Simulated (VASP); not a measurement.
# Hg3TeP3 (Pm-3m) in VASP: relaxation of cell and atoms with PBE

Aim: the relaxation of cell and atoms of Hg3TeP3 with PBE.

Everything below comes from runs of VASP 6.6.1. Logs are shortened: lines on timing, memory, paths and dates and some standing lists are left out, and cuts for length are marked.

## 1. The cell of the first run

It takes space group Pm-3m (No. 221, cubic). The conventional cell has a = 5.687 Å, b = 5.687 Å, c = 5.687 Å, α = 90.00°, β = 90.00°, γ = 90.00°. Within 3.7 Å of Hg (site symmetry 4/mmm) lie 2 Te at 2.84 Å and 4 P at 2.84 Å. Within 3.7 Å of Te (site symmetry m-3m) lie 6 Hg at 2.84 Å. Within 3.7 Å of P (site symmetry 4/mmm) lie 4 Hg at 2.84 Å.

The cell was generated, and may not be a known phase.

## 2. Relaxation of cell and atoms, PBE

INCAR reads:

```
SYSTEM = Hg3TeP3
PREC     = Accurate       ! precision mode
ENCUT    = 500            ! plane-wave cutoff, eV
EDIFF    = 1E-7           ! SCF threshold, eV
ISMEAR   = 0              ! smearing method
SIGMA    = 0.2            ! smearing width, eV
LREAL    = .False.        ! projectors in reciprocal space
LASPH    = .True.         ! aspherical terms in the spheres
NELM     = 120            ! most SCF steps
ALGO     = Normal         ! electronic algorithm
ISIF     = 3              ! what is computed and relaxed
LWAVE    = .False.        ! write WAVECAR
LCHARG   = .False.        ! write CHGCAR
GGA      = PE             ! functional
IBRION   = 2              ! ionic algorithm
NSW      = 36             ! ionic steps
EDIFFG   = -0.08          ! ionic threshold
GGA_COMPAT= .False.      
NELMIN   = 4
```

KPOINTS reads:

```
regular mesh
0
Gamma
  3 3 3
  0 0 0
```

POSCAR reads:

```
Hg3TeP3
1.0
    5.6865476200      0.0000000000      0.0000000000
    0.0000000000      5.6865476200      0.0000000000
    0.0000000000      0.0000000000      5.6865476200
Hg Te P
3 1 3
Direct
    0.5000000000      0.0000000000      0.0000000000
    0.0000000000      0.5000000000      0.0000000000
    0.0000000000      0.0000000000      0.5000000000
    0.0000000000      0.0000000000      0.0000000000
    0.5000000000      0.0000000000      0.5000000000
    0.5000000000      0.5000000000      0.0000000000
    0.0000000000      0.5000000000      0.5000000000
```

Potentials or basis: VASP PAW PBE potentials, release 64 (Hg, Te, P).

Started as:

```
$ cat potpaw_PBE.64/Hg/POTCAR potpaw_PBE.64/Te/POTCAR potpaw_PBE.64/P/POTCAR > POTCAR
$ mpirun -np 1 vasp_std > vasp.out
```

OUTCAR:

```text
SYSTEM = Hg3TeP3
   PREC = Accurate
   ENCUT = 500
   EDIFF = 1E-7
   ISMEAR = 0
   LREAL = .False.
   LASPH = .True.
   NELM = 120
   ISIF = 3
   GGA = PE
   IBRION = 2
   NSW = 36
   EDIFFG = -0.08
   NELMIN = 4

 ion  position               nearest neighbor table
   1  0.500  0.000  0.000-   4 2.84   5 2.84   6 2.84   5 2.84   6 2.84   4 2.84
   2  0.000  0.500  0.000-   4 2.84   6 2.84   7 2.84   7 2.84   4 2.84   6 2.84
   3  0.000  0.000  0.500-   4 2.84   5 2.84   7 2.84   4 2.84   7 2.84   5 2.84
   4  0.000  0.000  0.000-   1 2.84   2 2.84   3 2.84   3 2.84   2 2.84   1 2.84
   5  0.500  0.000  0.500-   1 2.84   3 2.84   1 2.84   3 2.84
   6  0.500  0.500  0.000-   1 2.84   2 2.84   1 2.84   2 2.84
   7  0.000  0.500  0.500-   2 2.84   3 2.84   2 2.84   3 2.84

  LATTYP: Found a simple cubic cell.
 ALAT       =     5.6865476200

  Lattice vectors:

 A1 = (   5.6865476200,   0.0000000000,   0.0000000000)
 A2 = (   0.0000000000,   5.6865476200,   0.0000000000)
 A3 = (   0.0000000000,   0.0000000000,   5.6865476200)

Analysis of symmetry for initial positions (statically):
=====================================================================
 Subroutine PRICEL returns:
 Original cell was already a primitive cell.

 Routine SETGRP: Setting up the symmetry group for a
 simple cubic supercell.

 Subroutine GETGRP returns: Found 48 space group operations
 (whereof 48 operations were pure point group operations)
 out of a pool of 48 trial point group operations.

The static configuration has the point symmetry O_h .

Analysis of symmetry for dynamics (positions and initial velocities):
=====================================================================
 Subroutine PRICEL returns:
 Original cell was already a primitive cell.

 Routine SETGRP: Setting up the symmetry group for a
 simple cubic supercell.

 Subroutine GETGRP returns: Found 48 space group operations
 (whereof 48 operations were pure point group operations)
 out of a pool of 48 trial point group operations.

The dynamic configuration has the point symmetry O_h .

 Subroutine INISYM returns: Found 48 space group operations
 (whereof 48 operations are pure point group operations),
 and found     1 'primitive' translations

----------------------------------------------------------------------------------------

                                     Primitive cell

  volume of cell :     183.8849

  direct lattice vectors                    reciprocal lattice vectors
     5.686547620  0.000000000  0.000000000     0.175853623  0.000000000  0.000000000
     0.000000000  5.686547620  0.000000000     0.000000000  0.175853623  0.000000000
     0.000000000  0.000000000  5.686547620     0.000000000  0.000000000  0.175853623

  length of vectors
     5.686547620  5.686547620  5.686547620     0.175853623  0.175853623  0.175853623

  position of ions in fractional coordinates (direct lattice)
     0.500000000  0.000000000  0.000000000
     0.000000000  0.500000000  0.000000000
     0.000000000  0.000000000  0.500000000
     0.000000000  0.000000000  0.000000000
     0.500000000  0.000000000  0.500000000
     0.500000000  0.500000000  0.000000000
     0.000000000  0.500000000  0.500000000

  ion indices of the primitive-cell ions
   primitive index   ion index
                 1           1
                 2           2
                 3           3
                 4           4
                 5           5
                 6           6
                 7           7

----------------------------------------------------------------------------------------
[... 62 lines left out ...]
   EMIN   =  10.00;   EMAX   =-10.00  energy-range for DOS
   EFERMI =   0.00;   METHOD = LEGACY
   ISMEAR =     0;   SIGMA  =   0.20  broadening in eV -4-tet -1-fermi 0-gaus
   EFERMI_NEDOS =   21; number of points for ismear=-14 and -15
   IALGO  =     38    algorithm
   IMIX   =      4    mixing-type and parameters
     AMIX     =   0.40;   BMIX     =  1.00
     AMIX_MAG =   1.60;   BMIX_MAG =  1.00
  volume/ion in A,a.u.               =      26.27       177.27
  Fermi-wavevector in a.u.,A,eV,Ry     =   1.107944  2.093710 16.701691  1.227540
  Thomas-Fermi vector in A             =   2.244465
   LORBIT       =      0    0 simple, 1 ext, 2 COOP (PROOUT), +10 PAW based schemes
   GGA     = PE    functional components
   LHFCALC =     F    Hartree Fock is set to
   AEXX    =    0.0000 exact exchange contribution
   IVDW    =     0    specifies the selected vdW correction
   LEPSILON=     F    determine dielectric tensor
   LRPA    =     F    only Hartree local field effects (RPA)
 conjugate gradient relaxation of ions
 non-spin polarized calculation
 Gauss-broadening in eV      SIGMA  =   0.20
  energy-cutoff  :      500.00
  volume of cell :      183.88
 maximum number of plane-waves:      4697
 NGX is ok and might be reduce to    42

--------------------------------------- Ionic step        1  -------------------------------------------

 number of electron      56.9999999 magnetization

 Free energy of the ion-electron system (eV)
  ---------------------------------------------------
  ext. energy  EPLUGINS =         0.00000000
  ---------------------------------------------------
  free energy    TOTEN  =       -13.92598469 eV

  energy without entropy =      -13.76715878  energy(sigma->0) =      -13.84657174

------------------------ aborting loop because EDIFF is reached ----------------------------------------

  FORCE on cell =-STRESS in cart. coord.  units (eV):
  Direction    XX          YY          ZZ          XY          YZ          ZX
  --------------------------------------------------------------------------------------
  -------------------------------------------------------------------------------------
  Total       -0.6717388     -0.6717388     -0.6717388     -0.0000000     -0.0000000      0.0000000
  in kB       -5.8528172     -5.8528172     -5.8528172     -0.0000000     -0.0000000      0.0000000
  external PRESSURE =      -5.8528172 kB  Pullay stress =       0.0000000 kB

 VOLUME and BASIS-vectors are now :
 -----------------------------------------------------------------------------
  energy-cutoff  :      500.00
  volume of cell :      183.88
      direct lattice vectors                 reciprocal lattice vectors
     5.686547620  0.000000000  0.000000000     0.175853623  0.000000000  0.000000000
     0.000000000  5.686547620  0.000000000     0.000000000  0.175853623  0.000000000
     0.000000000  0.000000000  5.686547620     0.000000000  0.000000000  0.175853623

 POSITION                                       TOTAL-FORCE (eV/Angst)
 -----------------------------------------------------------------------------------
      2.84327      0.00000      0.00000         0.000000      0.000000      0.000000
      0.00000      2.84327      0.00000         0.000000      0.000000      0.000000
      0.00000      0.00000      2.84327         0.000000      0.000000      0.000000
      0.00000      0.00000      0.00000         0.000000      0.000000      0.000000
      2.84327      0.00000      2.84327         0.000000      0.000000      0.000000
      2.84327      2.84327      0.00000         0.000000      0.000000      0.000000
      0.00000      2.84327      2.84327         0.000000      0.000000      0.000000
 -----------------------------------------------------------------------------------
    total drift:                                0.000000      0.000000     -0.000000

  FREE ENERGIE OF THE ION-ELECTRON SYSTEM (eV)
  ---------------------------------------------------
  free  energy   TOTEN  =       -13.9259846912 eV

  energy  without entropy=      -13.7671587807  energy(sigma->0) =      -13.84657174

--------------------------------------- Ionic step        2  -------------------------------------------

 number of electron      57.0000003 magnetization

 Free energy of the ion-electron system (eV)
  ---------------------------------------------------
  ext. energy  EPLUGINS =         0.00000000
  ---------------------------------------------------
  free energy    TOTEN  =       -13.92998897 eV

  energy without entropy =      -13.77364031  energy(sigma->0) =      -13.85181464

 E-fermi :   3.2262     XC(G=0):  -9.5959

 val. band max:        3.1595196394   @ k =   0.3333   0.3333   0.0000
 cond. band min:       3.3821103906   @ k =   0.3333   0.3333   0.3333
 fundamental gap:      0.2225907511
 Fermi energy:         3.2262486326

 k-point     1 :       0.0000    0.0000    0.0000
  band No.  band energies     occupation
      1      -9.3325      2.00000
      2      -7.1877      2.00000
      3      -6.6243      2.00000
      4      -6.6243      2.00000
      5      -3.8306      2.00000
      6      -3.8306      2.00000
[... 137 lines left out ...]
     33       5.5248      0.00000
     34       6.5728      0.00000

------------------------ aborting loop because EDIFF is reached ----------------------------------------

  FORCE on cell =-STRESS in cart. coord.  units (eV):
  Direction    XX          YY          ZZ          XY          YZ          ZX
  --------------------------------------------------------------------------------------
  -------------------------------------------------------------------------------------
  Total        0.1003492      0.1003492      0.1003492      0.0000000      0.0000000      0.0000000
  in kB        0.8865924      0.8865924      0.8865924      0.0000000      0.0000000      0.0000000
  external PRESSURE =       0.8865924 kB  Pullay stress =       0.0000000 kB

 VOLUME and BASIS-vectors are now :
 -----------------------------------------------------------------------------
  energy-cutoff  :      500.00
  volume of cell :      181.34
      direct lattice vectors                 reciprocal lattice vectors
     5.660221779 -0.000000000  0.000000000     0.176671523  0.000000000  0.000000000
    -0.000000000  5.660221779  0.000000000     0.000000000  0.176671523  0.000000000
    -0.000000000 -0.000000000  5.660221779    -0.000000000 -0.000000000  0.176671523

 POSITION                                       TOTAL-FORCE (eV/Angst)
 -----------------------------------------------------------------------------------
      2.83011     -0.00000      0.00000        -0.000000      0.000000     -0.000000
     -0.00000      2.83011      0.00000        -0.000000      0.000000      0.000000
     -0.00000     -0.00000      2.83011        -0.000000     -0.000000      0.000000
      0.00000      0.00000      0.00000        -0.000000      0.000000      0.000000
      2.83011     -0.00000      2.83011        -0.000000     -0.000000      0.000000
      2.83011      2.83011      0.00000         0.000000      0.000000      0.000000
     -0.00000      2.83011      2.83011        -0.000000     -0.000000      0.000000
 -----------------------------------------------------------------------------------
    total drift:                                0.000000      0.000000     -0.000000

  FREE ENERGIE OF THE ION-ELECTRON SYSTEM (eV)
  ---------------------------------------------------
  free  energy   TOTEN  =       -13.9299889676 eV

  energy  without entropy=      -13.7736403051  energy(sigma->0) =      -13.85181464

 reached required accuracy - stopping structural energy minimisation
```

It took 67 s on 1 thread of Intel Xeon 8481C, shared host; peak memory 0.27 GiB.

Results:

* Free energy: -13.9300 eV
* Relaxed volume: 25.91 Å³/atom
* Relaxed cell: a = 5.660 Å, b = 5.660 Å, c = 5.660 Å, α = 90.00°, β = 90.00°, γ = 90.00°
* Space group after relaxing (to 0.1 Å): Pm-3m (No. 221)
* Energy gained by relaxing: 0.6 meV/atom
* Ionic steps: 2
* Pressure after relaxing: 0.1 GPa
* Band gap on the k mesh: zero (an odd number of electrons rules out a gap without spin polarisation)

Step by step:
| step | energy change (eV) | largest force (eV/Å) | pressure (GPa) | volume (Å³) |
| --- | --- | --- | --- | --- |
| 1 | 0.0000 | 0.0000 | -0.59 | 183.88 |
| 2 | -0.0040 | 0.0000 | 0.09 | 181.34 |

Final structure:
```
Hg Te P
1.0
     5.66022    0.00000    0.00000
     0.00000    5.66022    0.00000
     0.00000    0.00000    5.66022
Hg Te P
3 1 3
Direct
  0.50000 0.00000 0.00000
  0.00000 0.50000 0.00000
  0.00000 0.00000 0.50000
  0.00000 0.00000 0.00000
  0.50000 0.00000 0.50000
  0.50000 0.50000 0.00000
  0.00000 0.50000 0.50000
```

Caveat: the k points lie up to 0.37 Å⁻¹ apart in the final cell, too coarse for converged energies and pressures of a metal; spin-orbit coupling is left out, which moves the levels of the heavy elements; an odd number of electrons without spin polarisation forces a metal; a magnetic or distorted state may lie lower.

The gap in the log of VASP goes by the Fermi energy; the results here count the filled bands.